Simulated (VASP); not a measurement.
# Au in VASP: relaxation of the atoms with PBE

Aim: the relaxation of the atoms of Au with PBE.

Everything below comes from runs of VASP 6.6.1. Logs are shortened: lines on timing, memory, paths and dates and some standing lists are left out, and cuts for length are marked.

## 1. The cell of the first run

The cell holds a slab with vacuum, 16 atoms: a = 8.160 Å, b = 5.770 Å, c = 15.327 Å, α = 90.00°, β = 90.00°, γ = 90.00°.

## 2. Relaxation of the atoms, PBE

File INCAR:

```
SYSTEM = Au
  ALGO = Normal
  EDIFF = 1E-6
  EDIFFG = -0.08
  ENCUT = 520
  GGA = PE
  IBRION = 2
  ISIF = 2
  ISMEAR = -1
  LASPH = .TRUE.
  LCHARG = .FALSE.
  LREAL = Auto
  LUSENCCL = .FALSE.
  LWAVE = .FALSE.
  NELM = 100
  NSW = 45
  PREC = Accurate
  SIGMA = 0.15
```

File KPOINTS:

```
k-points
0
G
  2 2 1
  0 0 0
```

File POSCAR:

```
Au
1.0
    8.1600000000      0.0000000000      0.0000000000
    0.0000000000      5.7699910000      0.0000000000
    0.0000000000      0.0000000000     15.3274940000
Au
16
Selective dynamics
Direct
    0.2500000000      0.2500000000      0.0652422000  F F F
    0.7500000000      0.2500000000      0.0652422000  F F F
    0.2500000000      0.7500000000      0.0652422000  F F F
    0.7500000000      0.7500000000      0.0652422000  F F F
    0.0000000000      0.0000000000      0.1593540000  T T T
    0.5000000000      0.0000000000      0.1593540000  T T T
    0.0000000000      0.5000000000      0.1593540000  T T T
    0.5000000000      0.5000000000      0.1593540000  T T T
    0.2500000000      0.2500000000      0.2534658000  T T T
    0.7500000000      0.2500000000      0.2534658000  T T T
    0.2500000000      0.7500000000      0.2534658000  T T T
    0.7500000000      0.7500000000      0.2534658000  T T T
    0.0000000000      0.0000000000      0.3475776000  T T T
    0.5000000000      0.0000000000      0.3475776000  T T T
    0.0000000000      0.5000000000      0.3475776000  T T T
    0.5000000000      0.5000000000      0.3475776000  T T T
```

Potentials or basis: VASP PAW PBE potentials, release 64 (Au).

The run is started by

```bash
> cat potpaw_PBE.64/Au/POTCAR > POTCAR
> mpirun -np 1 vasp_std > vasp.out
```

OUTCAR:

```text
SYSTEM = Au
   EDIFF = 1E-6
   EDIFFG = -0.08
   ENCUT = 520
   GGA = PE
   IBRION = 2
   ISIF = 2
   ISMEAR = -1
   LASPH = .TRUE.
   LREAL = Auto
   NELM = 100
   NSW = 45
   PREC = Accurate

 ion  position               nearest neighbor table
   1  0.250  0.250  0.065-   3 2.88   3 2.88   6 2.88   7 2.88   8 2.88   5 2.88   9 2.88
   2  0.750  0.250  0.065-   4 2.88   4 2.88   6 2.88   7 2.88   8 2.88   5 2.88  10 2.88
   3  0.250  0.750  0.065-   1 2.88   1 2.88   6 2.88   7 2.88   8 2.88   5 2.88  11 2.88
   4  0.750  0.750  0.065-   2 2.88   2 2.88   6 2.88   7 2.88   8 2.88   5 2.88  12 2.88
   5  0.000  0.000  0.159-   7 2.88   7 2.88   3 2.88   4 2.88   1 2.88   9 2.88  10 2.88  11 2.88
                            12 2.88   2 2.88  13 2.88
   6  0.500  0.000  0.159-   8 2.88   8 2.88   3 2.88   4 2.88   1 2.88   9 2.88  10 2.88  11 2.88
                            12 2.88   2 2.88  14 2.88
   7  0.000  0.500  0.159-   5 2.88   5 2.88   3 2.88   4 2.88   1 2.88   9 2.88  10 2.88  11 2.88
                            12 2.88   2 2.88  15 2.88
   8  0.500  0.500  0.159-   6 2.88   6 2.88   3 2.88   4 2.88   1 2.88   9 2.88  10 2.88  11 2.88
                            12 2.88   2 2.88  16 2.88
   9  0.250  0.250  0.253-  11 2.88  11 2.88   7 2.88   8 2.88   5 2.88  13 2.88  14 2.88  15 2.88
                            16 2.88   6 2.88   1 2.88
  10  0.750  0.250  0.253-  12 2.88  12 2.88   7 2.88   8 2.88   5 2.88  13 2.88  14 2.88  15 2.88
                            16 2.88   6 2.88   2 2.88
  11  0.250  0.750  0.253-   9 2.88   9 2.88   7 2.88   8 2.88   5 2.88  13 2.88  14 2.88  15 2.88
                            16 2.88   6 2.88   3 2.88
  12  0.750  0.750  0.253-  10 2.88  10 2.88   7 2.88   8 2.88   5 2.88  13 2.88  14 2.88  15 2.88
                            16 2.88   6 2.88   4 2.88
  13  0.000  0.000  0.348-  15 2.88  15 2.88  11 2.88  12 2.88   9 2.88  10 2.88   5 2.88
  14  0.500  0.000  0.348-  16 2.88  16 2.88  11 2.88  12 2.88   9 2.88  10 2.88   6 2.88
[... 8 lines left out ...]
  Lattice vectors:

 A1 = (   0.0000000000,  -5.7699910000,   0.0000000000)
 A2 = (   8.1600000000,   0.0000000000,   0.0000000000)
 A3 = (   0.0000000000,   0.0000000000,  15.3274940000)

Analysis of symmetry for initial positions (statically):
=====================================================================
 Subroutine PRICEL returns following result:

  LATTYP: Found a simple orthorhombic cell.
 ALAT       =     2.8849955000
 B/A-ratio  =     1.4142136444
 C/A-ratio  =     5.3128311639

  Lattice vectors:

 A1 = (   0.0000000000,  -2.8849955000,   0.0000000000)
 A2 = (   4.0800000000,   0.0000000000,   0.0000000000)
 A3 = (   0.0000000000,   0.0000000000,  15.3274940000)

   4 primitive cells build up your supercell.

 Routine SETGRP: Setting up the symmetry group for a
 simple orthorhombic supercell.

 Subroutine GETGRP returns: Found  8 space group operations
 (whereof  4 operations were pure point group operations)
 out of a pool of  8 trial point group operations.

The static configuration has the point symmetry C_2v.
 The point group associated with its full space group is D_2h.

Analysis of symmetry for dynamics (positions and initial velocities):
=====================================================================
 Subroutine PRICEL returns following result:

  LATTYP: Found a simple orthorhombic cell.
 ALAT       =     2.8849955000
 B/A-ratio  =     1.4142136444
 C/A-ratio  =     5.3128311639

  Lattice vectors:

 A1 = (   0.0000000000,  -2.8849955000,   0.0000000000)
 A2 = (   4.0800000000,   0.0000000000,   0.0000000000)
 A3 = (   0.0000000000,   0.0000000000,  15.3274940000)

   4 primitive cells build up your supercell.

 Routine SETGRP: Setting up the symmetry group for a
 simple orthorhombic supercell.

 Subroutine GETGRP returns: Found  8 space group operations
 (whereof  4 operations were pure point group operations)
 out of a pool of  8 trial point group operations.

The dynamic configuration has the point symmetry C_2v.
 The point group associated with its full space group is D_2h.

Analysis of constrained symmetry for selective dynamics:
=====================================================================
 Subroutine PRICEL returns following result:

  LATTYP: Found a simple orthorhombic cell.
 ALAT       =     2.8849955000
 B/A-ratio  =     1.4142136444
 C/A-ratio  =     5.3128311639

  Lattice vectors:

 A1 = (   0.0000000000,  -2.8849955000,   0.0000000000)
 A2 = (   4.0800000000,   0.0000000000,   0.0000000000)
 A3 = (   0.0000000000,   0.0000000000,  15.3274940000)

   4 primitive cells build up your supercell.

 Routine SETGRP: Setting up the symmetry group for a
 simple orthorhombic supercell.

 Subroutine GETGRP returns: Found  4 space group operations
 (whereof  4 operations were pure point group operations)
 out of a pool of  8 trial point group operations.

The constrained configuration has the point symmetry C_2v.

 Subroutine INISYM returns: Found  4 space group operations
 (whereof  4 operations are pure point group operations),
 and found     4 'primitive' translations

----------------------------------------------------------------------------------------

                                     Primitive cell

  volume of cell :     180.4166

  direct lattice vectors                    reciprocal lattice vectors
     0.000000000 -2.884995500  0.000000000     0.000000000 -0.346620991  0.000000000
     4.080000000  0.000000000  0.000000000     0.245098039  0.000000000 -0.000000000
     0.000000000  0.000000000 15.327494000    -0.000000000  0.000000000  0.065242237

  length of vectors
     2.884995500  4.080000000 15.327494000     0.346620991  0.245098039  0.065242237

  position of ions in fractional coordinates (direct lattice)
     0.500000000  0.500000000  0.065242200
     0.000000000  0.000000000  0.159354000
     0.500000000  0.500000000  0.253465800
     0.000000000  0.000000000  0.347577600

  ion indices of the primitive-cell ions
   primitive index   ion index
                 1           1
                 2           5
                 3           9
                 4          13

----------------------------------------------------------------------------------------

 KPOINTS: k-points

Automatic generation of k-mesh.
 Grid dimensions read from file:
 generate k-points for:    2    2    1

 Generating k-lattice:

  Cartesian coordinates                     Fractional coordinates (reciprocal lattice)
     0.061274510  0.000000000  0.000000000     0.500000000  0.000000000  0.000000000
     0.000000000  0.086655248  0.000000000     0.000000000  0.500000000  0.000000000
     0.000000000  0.000000000  0.065242237     0.000000000  0.000000000  1.000000000

  Length of vectors
     0.061274510  0.086655248  0.065242237

  Shift w.r.t. Gamma in fractional coordinates (k-lattice)
     0.000000000  0.000000000  0.000000000

 Subroutine IBZKPT returns following result:
 ===========================================

 Found      4 irreducible k-points:

 Following reciprocal coordinates:
            Coordinates               Weight
  0.000000  0.000000  0.000000      1.000000
  0.500000  0.000000  0.000000      1.000000
  0.000000  0.500000  0.000000      1.000000
  0.500000  0.500000  0.000000      1.000000
   k-points           NKPTS =      4   k-points in BZ     NKDIM =      4   number of bands    NBANDS=    105
   number of dos      NEDOS =    301   number of ions     NIONS =     16
   total plane-waves  NPLWV = 368640
   dimension x,y,z NGX =    64 NGY =   48 NGZ =  120
   dimension x,y,z NGXF=   128 NGYF=   96 NGZF=  240
   ions per type =              16
   NGX,Y,Z   is equivalent  to a cutoff of  13.04, 13.83, 13.02 a.u.
   NGXF,Y,Z  is equivalent  to a cutoff of  26.08, 27.66, 26.03 a.u.
 SYSTEM =  Au
   PREC   = accura    normal or accurate (medium, high low for compatibility)
   ISTART =      0    job   : 0-new  1-cont  2-samecut
   ICHARG =      2    charge: 1-file 2-atom 10-const
   ISPIN  =      1    spin polarized calculation?
   LNONCOLLINEAR =      F non collinear calculations
   LSORBIT =      F    spin-orbit coupling
   LASPH  =      T    aspherical Exc in radial PAW
   ENCUT  =  520.0 eV  38.22 Ry    6.18 a.u.  15.17 10.73 28.50*2*pi/ulx,y,z
   NELM   =    100;   NELMIN=  2; NELMDL= -5     # of ELM steps
   EDIFF  = 0.1E-05   stopping-criterion for ELM
   LREAL  =      T    real-space projection
   EDIFFG = -.8E-01   stopping-criterion for IOM
   NSW    =     45    number of steps for IOM
   IBRION =      2    ionic relax: 0-MD 1-quasi-New 2-CG
   NFREE  =      1    steps in history (QN), initial steepest desc. (CG)
   ISIF   =      2    stress and relaxation
   ISYM   =      2    0-nonsym 1-usesym 2-fastsym
   POTIM  = 0.5000    time-step for ionic-motion
   TEBEG  =    0.0;   TEEND  =   0.0 temperature during run
   PSTRESS=    0.0 pullay stress
   NELECT =     176.0000    total number of electrons
   NUPDOWN=      -1.0000    fix difference up-down
   EMIN   =  10.00;   EMAX   =-10.00  energy-range for DOS
   EFERMI =   0.00;   METHOD = LEGACY
   ISMEAR =    -1;   SIGMA  =   0.15  broadening in eV -4-tet -1-fermi 0-gaus
   EFERMI_NEDOS =   21; number of points for ismear=-14 and -15
   IALGO  =     38    algorithm
   IMIX   =      4    mixing-type and parameters
     AMIX     =   0.40;   BMIX     =  1.00
     AMIX_MAG =   1.60;   BMIX_MAG =  1.00
  volume/ion in A,a.u.               =      45.10       304.38
  Fermi-wavevector in a.u.,A,eV,Ry     =   1.022822  1.932854 14.233948  1.046166
  Thomas-Fermi vector in A             =   2.156523
   LORBIT       =      0    0 simple, 1 ext, 2 COOP (PROOUT), +10 PAW based schemes
   GGA     = PE    functional components
   LHFCALC =     F    Hartree Fock is set to
   AEXX    =    0.0000 exact exchange contribution
   IVDW    =     0    specifies the selected vdW correction
   LEPSILON=     F    determine dielectric tensor
   LRPA    =     F    only Hartree local field effects (RPA)
 conjugate gradient relaxation of ions
 non-spin polarized calculation
  energy-cutoff  :      520.00
  volume of cell :      721.67
 maximum number of plane-waves:     19488
 NGX is ok and might be reduce to    64

--------------------------------------- Ionic step        1  -------------------------------------------

 number of electron     176.0000010 magnetization

 Free energy of the ion-electron system (eV)
  ---------------------------------------------------
  ext. energy  EPLUGINS =         0.00000000
  ---------------------------------------------------
  free energy    TOTEN  =       -45.76398552 eV

  energy without entropy =      -45.31169591  energy(sigma->0) =      -45.53784071

------------------------ aborting loop because EDIFF is reached ----------------------------------------

  FORCE on cell =-STRESS in cart. coord.  units (eV):
  Direction    XX          YY          ZZ          XY          YZ          ZX
  --------------------------------------------------------------------------------------
  -------------------------------------------------------------------------------------
  Total        4.7529513    -14.3055761      6.5729151      0.0000000      0.0000000      0.0000000
  in kB       10.5520659    -31.7599263     14.5925825      0.0000000      0.0000000      0.0000000
  external PRESSURE =      -2.2050926 kB  Pullay stress =       0.0000000 kB
[... 85 lines left out ...]
  energy  without entropy=      -45.5449033652  energy(sigma->0) =      -45.76932780

--------------------------------------- Ionic step        3  -------------------------------------------

 number of electron     176.0000010 magnetization

 Free energy of the ion-electron system (eV)
  ---------------------------------------------------
  ext. energy  EPLUGINS =         0.00000000
  ---------------------------------------------------
  free energy    TOTEN  =       -46.18888374 eV

  energy without entropy =      -45.73733518  energy(sigma->0) =      -45.96310946

 E-fermi :   0.5290     XC(G=0):  -6.0434

 val. band max:        0.2848266743   @ k =   0.5000   0.0000   0.0000
 cond. band min:       0.6005248649   @ k =   0.0000   0.0000   0.0000
 fundamental gap:      0.3156981906
 Fermi energy:         0.5289966658

 k-point     1 :       0.0000    0.0000    0.0000
  band No.  band energies     occupation
      1      -8.0581      2.00000
      2      -6.3836      2.00000
      3      -6.3678      2.00000
      4      -6.2469      2.00000
      5      -5.9595      2.00000
      6      -5.7736      2.00000
[... 401 lines left out ...]
     99       4.5327      0.00000
    100       4.5327      0.00000
 [bands above 100 left out]

------------------------ aborting loop because EDIFF is reached ----------------------------------------

  FORCE on cell =-STRESS in cart. coord.  units (eV):
  Direction    XX          YY          ZZ          XY          YZ          ZX
  --------------------------------------------------------------------------------------
  -------------------------------------------------------------------------------------
  Total        4.6309757    -16.7981737      0.9546279      0.0000000      0.0000000      0.0000000
  in kB       10.2812669    -37.2937626      2.1193771      0.0000000      0.0000000      0.0000000
  external PRESSURE =      -8.2977062 kB  Pullay stress =       0.0000000 kB
[... 31 lines left out ...]
  FREE ENERGIE OF THE ION-ELECTRON SYSTEM (eV)
  ---------------------------------------------------
  free  energy   TOTEN  =       -46.1888837448 eV

  energy  without entropy=      -45.7373351783  energy(sigma->0) =      -45.96310946

 reached required accuracy - stopping structural energy minimisation
```

Wall time 4.1 min (1 × NVIDIA H100 80GB with 1 thread of AMD EPYC 7R13 (Zen 3), shared host); peak memory 1.6 GiB.

What came out:

```yaml
Free_energy: -46.1889 eV
Energy_gained_by_relaxing: 26.6 meV/atom
Ionic_steps: 3
Band_gap_on_the_k_mesh: zero (filled and empty bands touch)
```

Step by step:
```csv
step,energy change (eV),largest force on free atoms (eV/Å),pressure (GPa)
1,0.0000,0.8458,-0.22
2,-0.2298,0.5639,-0.53
3,-0.4249,0.0606,-0.83
```

Final structure:
```
Au
1.0
     8.16000    0.00000    0.00000
     0.00000    5.76999    0.00000
     0.00000    0.00000   15.32749
Au
16
Direct
  0.25000 0.25000 0.06524
  0.75000 0.25000 0.06524
  0.25000 0.75000 0.06524
  0.75000 0.75000 0.06524
  0.00000 0.00000 0.15114
  0.50000 0.00000 0.15114
  0.00000 0.50000 0.15114
  0.50000 0.50000 0.15114
  0.25000 0.25000 0.26168
  0.75000 0.25000 0.26168
  0.25000 0.75000 0.26168
  0.75000 0.75000 0.26168
  0.00000 0.00000 0.34867
  0.50000 0.00000 0.34867
  0.00000 0.50000 0.34867
  0.50000 0.50000 0.34867
```

Caveat: the k points lie up to 0.54 Å⁻¹ apart; there is no dipole correction, which matters where the two faces differ; spin-orbit coupling is left out, which moves the levels of the heavy elements.

The gap in the log of VASP goes by the Fermi energy; the results here count the filled bands.